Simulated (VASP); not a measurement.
# SbP in VASP: a series of runs

SbP is run at these levels: PBE+D3(BJ); tasks: single point.

Everything below comes from runs of VASP 6.6.1. Logs are shortened: lines on timing, memory, paths and dates and some standing lists are left out, and cuts for length are marked.

## 1. The cell of the first run

The cell holds a slab with vacuum, 2 atoms: a = 3.704 Å, b = 3.704 Å, c = 28.000 Å, α = 90.00°, β = 90.00°, γ = 120.00°.

## 2. Single point, PBE+D3(BJ)

Contents of INCAR:

```
PREC     = Accurate       # precision mode
ENCUT    = 400            # plane-wave cutoff, eV
EDIFF    = 1E-6           # SCF threshold, eV
ISMEAR   = 0              # smearing method
SIGMA    = 0.02           # smearing width, eV
LREAL    = False          # projectors in reciprocal space
LASPH    = True           # aspherical terms in the spheres
NELM     = 120            # most SCF steps
ALGO     = Normal         # electronic algorithm
ISIF     = 2              # what is computed and relaxed
LWAVE    = False          # write WAVECAR
LCHARG   = False          # write CHGCAR
LDIPOL   = True         
IDIPOL   = 3            
DIPOL    = 0.5 0.5 0.500
GGA      = PE             # functional
IVDW     = 12             # dispersion correction
NBANDS   = 12             # bands
GGA_COMPAT= False        
NELMDL   = -8
```

Contents of KPOINTS:

```
Automatic mesh
0
Gamma
  9 9 1
```

Contents of POSCAR:

```
SbP
1.0
    3.7040000000      0.0000000000      0.0000000000
   -1.8520000000      3.2077580956      0.0000000000
    0.0000000000      0.0000000000     28.0000000000
P Sb
1 1
Direct
    0.3333333333      0.6666666667      0.5055178571
    0.6666666667      0.3333333333      0.4944821429
```

Potentials or basis: VASP PAW PBE potentials, release 64 (P, Sb).

Run with:

```sh
> cat potpaw_PBE.64/P/POTCAR potpaw_PBE.64/Sb/POTCAR > POTCAR
> mpirun -np 1 vasp_std > vasp.out
```

OUTCAR:

```text
PREC = Accurate
   ENCUT = 400
   EDIFF = 1E-6
   ISMEAR = 0
   LREAL = False
   LASPH = True
   NELM = 120
   ISIF = 2
   GGA = PE
   IVDW = 12
   NELMDL = -8
 IVDW          = 12

 ion  position               nearest neighbor table
   1  0.333  0.667  0.506-   2 2.16   2 2.16   2 2.16
   2  0.667  0.333  0.494-   1 2.16   1 2.16   1 2.16

  LATTYP: Found a hexagonal cell.
 ALAT       =     3.7040000000
 C/A-ratio  =     7.5593952484

  Lattice vectors:

 A1 = (   3.7040000000,   0.0000000000,   0.0000000000)
 A2 = (  -1.8520000000,   3.2077580956,   0.0000000000)
 A3 = (   0.0000000000,   0.0000000000,  28.0000000000)

Analysis of symmetry for initial positions (statically):
=====================================================================
 Subroutine PRICEL returns:
 Original cell was already a primitive cell.

 Routine SETGRP: Setting up the symmetry group for a
 hexagonal supercell.

 Subroutine GETGRP returns: Found  6 space group operations
 (whereof  6 operations were pure point group operations)
 out of a pool of 24 trial point group operations.

The static configuration has the point symmetry C_3v.

Analysis of symmetry for dynamics (positions and initial velocities):
=====================================================================
 Subroutine PRICEL returns:
 Original cell was already a primitive cell.

 Routine SETGRP: Setting up the symmetry group for a
 hexagonal supercell.

 Subroutine GETGRP returns: Found  6 space group operations
 (whereof  6 operations were pure point group operations)
 out of a pool of 24 trial point group operations.

The dynamic configuration has the point symmetry C_3v.

 Subroutine INISYM returns: Found  6 space group operations
 (whereof  6 operations are pure point group operations),
 and found     1 'primitive' translations

----------------------------------------------------------------------------------------

                                     Primitive cell

  volume of cell :     332.6830

  direct lattice vectors                    reciprocal lattice vectors
     3.704000000  0.000000000  0.000000000     0.269978402  0.155872103  0.000000000
    -1.852000000  3.207758096  0.000000000     0.000000000  0.311744206  0.000000000
     0.000000000  0.000000000 28.000000000     0.000000000  0.000000000  0.035714286

  length of vectors
     3.704000000  3.704000000 28.000000000     0.311744206  0.311744206  0.035714286

  position of ions in fractional coordinates (direct lattice)
     0.333333333  0.666666667  0.505517857
     0.666666667  0.333333333  0.494482143

  ion indices of the primitive-cell ions
   primitive index   ion index
                 1           1
                 2           2

----------------------------------------------------------------------------------------

 KPOINTS: Automatic mesh

Automatic generation of k-mesh.
 Grid dimensions read from file:
 generate k-points for:    9    9    1

 Generating k-lattice:

  Cartesian coordinates                     Fractional coordinates (reciprocal lattice)
     0.029997600  0.017319123  0.000000000     0.111111111  0.000000000  0.000000000
     0.000000000  0.034638245  0.000000000     0.000000000  0.111111111  0.000000000
     0.000000000  0.000000000  0.035714286     0.000000000  0.000000000  1.000000000

  Length of vectors
     0.034638245  0.034638245  0.035714286

  Shift w.r.t. Gamma in fractional coordinates (k-lattice)
     0.000000000  0.000000000  0.000000000

 Subroutine IBZKPT returns following result:
 ===========================================

 Found     12 irreducible k-points:

 Following reciprocal coordinates:
            Coordinates               Weight
  0.000000  0.000000  0.000000      1.000000
  0.111111  0.000000  0.000000      6.000000
  0.222222 -0.000000  0.000000      6.000000
  0.333333  0.000000  0.000000      6.000000
  0.444444 -0.000000  0.000000      6.000000
  0.111111  0.111111  0.000000      6.000000
  0.222222  0.111111  0.000000     12.000000
  0.333333  0.111111  0.000000     12.000000
  0.444444  0.111111  0.000000      6.000000
  0.222222  0.222222  0.000000      6.000000
  0.333333  0.222222  0.000000     12.000000
  0.333333  0.333333  0.000000      2.000000
   k-points           NKPTS =     12   k-points in BZ     NKDIM =     12   number of bands    NBANDS=     12
   number of dos      NEDOS =    301   number of ions     NIONS =      2
   total plane-waves  NPLWV = 110592
   dimension x,y,z NGX =    24 NGY =   24 NGZ =  192
   dimension x,y,z NGXF=    48 NGYF=   48 NGZF=  384
   ions per type =               1   1
   NGX,Y,Z   is equivalent  to a cutoff of  10.77, 10.77, 11.40 a.u.
   NGXF,Y,Z  is equivalent  to a cutoff of  21.54, 21.54, 22.80 a.u.
 SYSTEM =  unknown system
   PREC   = accura    normal or accurate (medium, high low for compatibility)
   ISTART =      0    job   : 0-new  1-cont  2-samecut
   ICHARG =      2    charge: 1-file 2-atom 10-const
   ISPIN  =      1    spin polarized calculation?
   LNONCOLLINEAR =      F non collinear calculations
   LSORBIT =      F    spin-orbit coupling
   LASPH  =      T    aspherical Exc in radial PAW
   ENCUT  =  400.0 eV  29.40 Ry    5.42 a.u.   6.04  6.04 45.66*2*pi/ulx,y,z
   NELM   =    120;   NELMIN=  2; NELMDL= -8     # of ELM steps
   EDIFF  = 0.1E-05   stopping-criterion for ELM
   LREAL  =      F    real-space projection
   EDIFFG = 0.1E-04   stopping-criterion for IOM
   NSW    =      0    number of steps for IOM
   IBRION =     -1    ionic relax: 0-MD 1-quasi-New 2-CG
   NFREE  =      0    steps in history (QN), initial steepest desc. (CG)
   ISIF   =      2    stress and relaxation
   ISYM   =      2    0-nonsym 1-usesym 2-fastsym
   POTIM  = 0.5000    time-step for ionic-motion
   TEBEG  =    0.0;   TEEND  =   0.0 temperature during run
   PSTRESS=    0.0 pullay stress
   NELECT =      10.0000    total number of electrons
   NUPDOWN=      -1.0000    fix difference up-down
   EMIN   =  10.00;   EMAX   =-10.00  energy-range for DOS
   EFERMI =   0.00;   METHOD = LEGACY
   ISMEAR =     0;   SIGMA  =   0.02  broadening in eV -4-tet -1-fermi 0-gaus
   EFERMI_NEDOS =   21; number of points for ismear=-14 and -15
   IALGO  =     38    algorithm
   IMIX   =      4    mixing-type and parameters
     AMIX     =   0.40;   BMIX     =  1.00
     AMIX_MAG =   1.60;   BMIX_MAG =  1.00
  volume/ion in A,a.u.               =     166.34      1122.53
  Fermi-wavevector in a.u.,A,eV,Ry     =   0.509016  0.961900  3.525230  0.259097
  Thomas-Fermi vector in A             =   1.521316
   LORBIT       =      0    0 simple, 1 ext, 2 COOP (PROOUT), +10 PAW based schemes
   GGA     = PE    functional components
   LHFCALC =     F    Hartree Fock is set to
   AEXX    =    0.0000 exact exchange contribution
   IVDW    =    12    specifies the selected vdW correction
   LEPSILON=     F    determine dielectric tensor
   LRPA    =     F    only Hartree local field effects (RPA)
 non-spin polarized calculation
 Gauss-broadening in eV      SIGMA  =   0.02
  energy-cutoff  :      400.00
  volume of cell :      332.68
 maximum number of plane-waves:      6114
   NGX = 13   NGY = 13   NGZ = 91

 number of electron      10.0000000 magnetization

 dipolmoment           0.000000      0.000000     -0.000001 electrons x Angstroem

 number of electron       9.9999998 magnetization

 dipolmoment           0.000000      0.000000      0.008385 electrons x Angstroem

 Free energy of the ion-electron system (eV)
  ---------------------------------------------------
  ext. energy  EPLUGINS =         0.00000000
  ---------------------------------------------------
  free energy    TOTEN  =        -4.61614539 eV

  energy without entropy =       -4.61447372  energy(sigma->0) =       -4.61530955

 E-fermi :  -2.1673     XC(G=0):  -1.7073

 val. band max:       -2.3449525109   @ k =   0.4444   0.1111   0.0000
 cond. band min:      -2.1673201520   @ k =   0.3333   0.1111   0.0000
 fundamental gap:      0.1776323589
 Fermi energy:        -2.1673201520

 k-point     1 :       0.0000    0.0000    0.0000
  band No.  band energies     occupation
      1     -18.3885      2.00000
      2      -8.1124      2.00000
      3      -6.4859      2.00000
      4      -6.4859      2.00000
      5      -3.2813      2.00000
      6      -0.9699      0.00000
      7      -0.9699      0.00000
      8      -0.5001      0.00000
      9       1.1766      0.00000
     10       1.5937      0.00000
     11       1.9238      0.00000
     12       2.0703      0.00000

 k-point     2 :       0.1111    0.0000    0.0000
  band No.  band energies     occupation
      1     -18.2232      2.00000
      2      -8.0667      2.00000
      3      -7.6455      2.00000
      4      -6.8114      2.00000
      5      -2.4882      2.00000
      6      -0.9139      0.00000
      7      -0.3593      0.00000
      8      -0.3349      0.00000
      9       1.2791      0.00000
     10       1.7112      0.00000
     11       1.9270      0.00000
     12       2.2311      0.00000

 k-point     3 :       0.2222   -0.0000    0.0000
  band No.  band energies     occupation
      1     -17.7334      2.00000
      2      -9.8933      2.00000
      3      -7.4622      2.00000
      4      -7.4204      2.00000
      5      -2.5978      2.00000
      6      -0.7907      0.00000
      7       0.8011      0.00000
      8       1.1281      0.00000
      9       1.2193      0.00000
     10       1.9951      0.00000
     11       2.3571      0.00000
     12       2.7496      0.00000
[... 106 lines left out ...]
 k-point    11 :       0.3333    0.2222    0.0000
  band No.  band energies     occupation
      1     -15.5946      2.00000
      2     -13.5364      2.00000
      3      -9.9530      2.00000
      4      -5.4055      2.00000
      5      -3.4217      2.00000
      6      -0.3413      0.00000
      7       1.3041      0.00000
      8       2.2302      0.00000
      9       3.0287      0.00000
     10       4.6115      0.00000
     11       4.7113      0.00000
     12       5.0495      0.00000

 k-point    12 :       0.3333    0.3333    0.0000
  band No.  band energies     occupation
      1     -15.0129      2.00000
      2     -14.0728      2.00000
      3     -10.4186      2.00000
      4      -4.8939      2.00000
      5      -3.9018      2.00000
      6       0.8454      0.00000
      7       0.9911      0.00000
      8       2.5594      0.00000
      9       3.3961      0.00000
     10       4.0055      0.00000
     11       4.5272      0.00000
     12       5.3242      0.00000

------------------------ aborting loop because EDIFF is reached ----------------------------------------

 vacuum level on the upper side and lower side of the slab       (xc-potential included)         0.054        -0.071

 Edisp (eV)   -0.46279

 E8    (eV) :    -0.2126

  FORCE on cell =-STRESS in cart. coord.  units (eV):
  Direction    XX          YY          ZZ          XY          YZ          ZX
  --------------------------------------------------------------------------------------
  -------------------------------------------------------------------------------------
  Total      21.04587    21.04587     0.97528    -0.00000    -0.00000     0.00000
  in kB     101.35540   101.35540     4.69686    -0.00000    -0.00000     0.00000
  external pressure =       69.14 kB  Pullay stress =        0.00 kB

 VOLUME and BASIS-vectors are now :
 -----------------------------------------------------------------------------
  energy-cutoff  :      400.00
  volume of cell :      332.68
      direct lattice vectors                 reciprocal lattice vectors
     3.704000000  0.000000000  0.000000000     0.269978402  0.155872103  0.000000000
    -1.852000000  3.207758096  0.000000000     0.000000000  0.311744206  0.000000000
     0.000000000  0.000000000 28.000000000     0.000000000  0.000000000  0.035714286

 POSITION                                       TOTAL-FORCE (eV/Angst)
 -----------------------------------------------------------------------------------
     -0.00000      2.13851     14.15450        -0.000000     -0.000000      3.177126
      1.85200      1.06925     13.84550         0.000000      0.000000     -3.177126
 -----------------------------------------------------------------------------------
    total drift:                                0.000000     -0.000000      0.000098

  FREE ENERGIE OF THE ION-ELECTRON SYSTEM (eV)
  ---------------------------------------------------
  free  energy   TOTEN  =        -5.0789334260 eV

  energy  without entropy=       -5.0772617532  energy(sigma->0) =       -5.07809759

 vacuum level on the upper side and lower side of the slab         1.678         1.550
```

Wall time 49 s (1 thread of Intel Xeon 8481C, shared host); peak memory 0.32 GiB.

Results:

- Free energy: -5.0789 eV
- Largest force: 3.177 eV/Å
- Band gap on the k mesh: zero (bands 5 and 6 overlap by 1.34 eV)
- Dispersion energy per atom: -0.231 eV

Forces in eV/Å, atoms in the order of the input:
```
P    0.000  0.000  3.177
Sb   0.000  0.000 -3.177
```

Caveat: spin-orbit coupling is left out, which moves the levels of the heavy elements.

## 3. Single point, PBE+D3(BJ)

This run uses another cell than the first one.

Contents of INCAR:

```
SYSTEM = SbP
PREC = Accurate
ENCUT = 400
EDIFF = 1E-6
ISMEAR = 0
SIGMA = 0.02
LREAL = .False.
LASPH = .True.
NELM = 120
ALGO = Normal
ISIF = 2
LWAVE = .False.
LCHARG = .False.
LDIPOL = .True.
IDIPOL = 3
DIPOL = 0.5 0.5 0.500
GGA = PE
IVDW = 12
NBANDS = 12
GGA_COMPAT = .False.
NELMDL = -8
```

Contents of KPOINTS:

```
regular mesh
0
Gamma
  9 9 1
  0 0 0
```

Contents of POSCAR:

```
SbP
1.0
    3.6330000000      0.0000000000      0.0000000000
   -1.8165000000      3.1462702920      0.0000000000
    0.0000000000      0.0000000000     28.0000000000
P Sb
1 1
Direct
    0.3333333333      0.6666666667      0.5165535714
    0.6666666667      0.3333333333      0.4834464286
```

Potentials or basis: VASP PAW PBE potentials, release 64 (P, Sb).

Run with:

```sh
> cat potpaw_PBE.64/P/POTCAR potpaw_PBE.64/Sb/POTCAR > POTCAR
> mpirun -np 1 vasp_std > vasp.out
```

Wall time 46 s (1 thread of Intel Xeon 8481C, shared host); peak memory 0.32 GiB.

It converged, with:

* Free energy: -7.7366 eV
* Largest force: 6.219 eV/Å
* Band gap on the k mesh: zero (bands 5 and 6 overlap by 0.01 eV)
* Dispersion energy per atom: -0.237 eV

Forces on the atoms (eV/Å):
```
P    0.000  0.000  6.219
Sb   0.000  0.000 -6.219
```

Levels at points of the mesh, in eV from the Fermi level:
| k point | band 1 | band 2 | band 3 | band 4 | band 5 | band 6 | band 7 | band 8 | band 9 | band 10 |
| --- | --- | --- | --- | --- | --- | --- | --- | --- | --- | --- |
| (0.00, 0.00, 0.00) | -15.38 | -6.22 | -2.76 | -2.76 | -0.26 | 0.67 | 2.09 | 2.09 | 4.19 | 4.65 |

Caveat: spin-orbit coupling is left out, which moves the levels of the heavy elements.

## 4. Single point, PBE+D3(BJ)

This run uses another cell than the first one.

Contents of INCAR:

```
SYSTEM = SbP
PREC     = Accurate       ! precision mode
ENCUT    = 400            ! plane-wave cutoff, eV
EDIFF    = 1E-6           ! SCF threshold, eV
ISMEAR   = 0              ! smearing method
SIGMA    = 0.02           ! smearing width, eV
LREAL    = .False.        ! projectors in reciprocal space
LASPH    = .True.         ! aspherical terms in the spheres
NELM     = 120            ! most SCF steps
ALGO     = Normal         ! electronic algorithm
ISIF     = 2              ! what is computed and relaxed
LWAVE    = .False.        ! write WAVECAR
LCHARG   = .False.        ! write CHGCAR
LDIPOL   = .True.       
IDIPOL   = 3            
DIPOL    = 0.5 0.5 0.500
GGA      = PE             ! functional
IVDW     = 12             ! dispersion correction
NBANDS   = 12             ! bands
GGA_COMPAT= .False.      
NELMDL   = -8
```

Contents of KPOINTS:

```
Automatic mesh
0
Gamma
  9 9 1
  0 0 0
```

Contents of POSCAR:

```
SbP
1.0
    3.7750000000      0.0000000000      0.0000000000
   -1.8875000000      3.2692458993      0.0000000000
    0.0000000000      0.0000000000     28.0000000000
P Sb
1 1
Direct
    0.3333333333      0.6666666667      0.5110357143
    0.6666666667      0.3333333333      0.4889642857
```

Run with:

```sh
> cat potpaw_PBE.64/P/POTCAR potpaw_PBE.64/Sb/POTCAR > POTCAR
> mpirun -np 1 vasp_std > vasp.out
```

It took 51 s on 1 thread of Intel Xeon 8481C, shared host; peak memory 0.39 GiB.

It converged, with:

| Item | Value |
| --- | --- |
| Free energy | -6.9251 eV |
| Largest force | 4.488 eV/Å |
| Band gap on the k mesh | zero (bands 5 and 6 overlap by 0.94 eV) |
| Dispersion energy per atom | -0.221 eV |

Forces in eV/Å, atoms in the order of the input:
```
P    0.000  0.000  4.488
Sb   0.000  0.000 -4.488
```

Levels at points of the mesh, in eV from the Fermi level:
| k point | band 3 | band 4 | band 5 | band 6 | band 7 | band 8 |
| --- | --- | --- | --- | --- | --- | --- |
| (0.00, 0.00, 0.00) | -3.73 | -3.73 | -1.20 | 0.95 | 1.42 | 1.42 |

Caveat: spin-orbit coupling is left out, which moves the levels of the heavy elements.

(Part 1 of 2 ends here.)

The gap in the log of VASP goes by the Fermi energy; the results here count the filled bands.